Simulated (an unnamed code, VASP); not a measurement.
**One calculation of GaN, two programs**

POSCAR

```
GaN
1.0
    0.0000000000      2.2300000000      2.2300000000
    2.2300000000      0.0000000000      2.2300000000
    2.2300000000      2.2300000000      0.0000000000
Ga N
1 1
Direct
    0.0000000000      0.0000000000      0.0000000000
    0.2720000000      0.2500000000      0.2360000000
```

The input INCAR.step1:

```
SYSTEM = GaN
PREC = Accurate ; ENCUT = 520
EDIFF = 1E-5 ; ISMEAR = 0
SIGMA = 0.01 ; LREAL = .False.
LASPH = .True. ; NELM = 120
ALGO = Normal ; ISIF = 2
LWAVE = .True. ; LCHARG = .False.
GGA = PE ; NBANDS = 16
GGA_COMPAT = .False.
```

INCAR.step2

```
SYSTEM = GaN
PREC = Accurate ; ENCUT = 520
EDIFF = 1E-6 ; ISMEAR = 0
SIGMA = 0.01 ; LREAL = .False.
LASPH = .True. ; NELM = 120
ALGO = Normal ; ISIF = 2
LWAVE = .False. ; LCHARG = .False.
GGA = PE ; LHFCALC = .True.
AEXX = 1.0 ; ALDAC = 0.0
AGGAC = 0.0 ; PRECFOCK = Normal
ISTART = 1 ; NBANDS = 16
GGA_COMPAT = .False.
```

Contents of KPOINTS:

```
regular mesh
0
Gamma
  3 3 3
  0 0 0
```

Input for the unnamed code:

```yaml
crystal:
  lattice:
    - [0.0, 2.23, 2.23]
    - [2.23, 0.0, 2.23]
    - [2.23, 2.23, 0.0]
  atoms:
    - { symbol: Ga, position: [0, 0, 0] }
    - { symbol: "N", position: [0.272, 0.25, 0.236] }
basis:
  precision: f64
  xc_grid: 2
  ecutwfc: 700
  ecutrho_ratio: 4
kpoints:
  mp_grid: { grid: [3, 3, 3], shift: [0, 0, 0] }
hamiltonian:
  xc: hf
  dispersion: none
  pseudopotentials:
    kind: paw
    paw:
      Ga: "pseudopotentials/Ga.paw"
      "N": "pseudopotentials/N.paw"
magnetization:
  spin_polarized: false
scf:
  lower_state_search: "off"
  max_iter: 200
  occupations: { method: fixed }
  convergence: { dr2_threshold: "1e-10 eV" }
  exx: { energy_threshold: "3e-8 eV", ecutfock_ratio: 4 }
output:
  forces: true
  stress: true
  eigenvalues: true
```

Alike in both runs: task single point; functional HF; k mesh 3 × 3 × 3; no spin polarisation.

|  | VASP | unnamed code |
| --- | --- | --- |
| version | VASP 6.6.1 | unnamed-code-dev |
| potentials or method | VASP PAW PBE potentials, release 64 (Ga_d, N), cutoff 520 eV | hard PAW set made for 700 eV |
| occupations | gaussian, width 0.01 eV | fixed |

The unnamed code gave:

- gap on the k mesh at the Fermi level (eV): 11.11
- rms of the force components (eV/Å): 0.601

Question: Which values does VASP return?

Answer: gap on the k mesh at the Fermi level (eV): 11.36; rms of the force components (eV/Å): 0.601.

VASP's potentials were made for PBE, not for HF. Atom by atom the forces differ by 0.001 eV/Å (rms over components).

The k mesh is coarse, so the values compare programs but aren't converged.
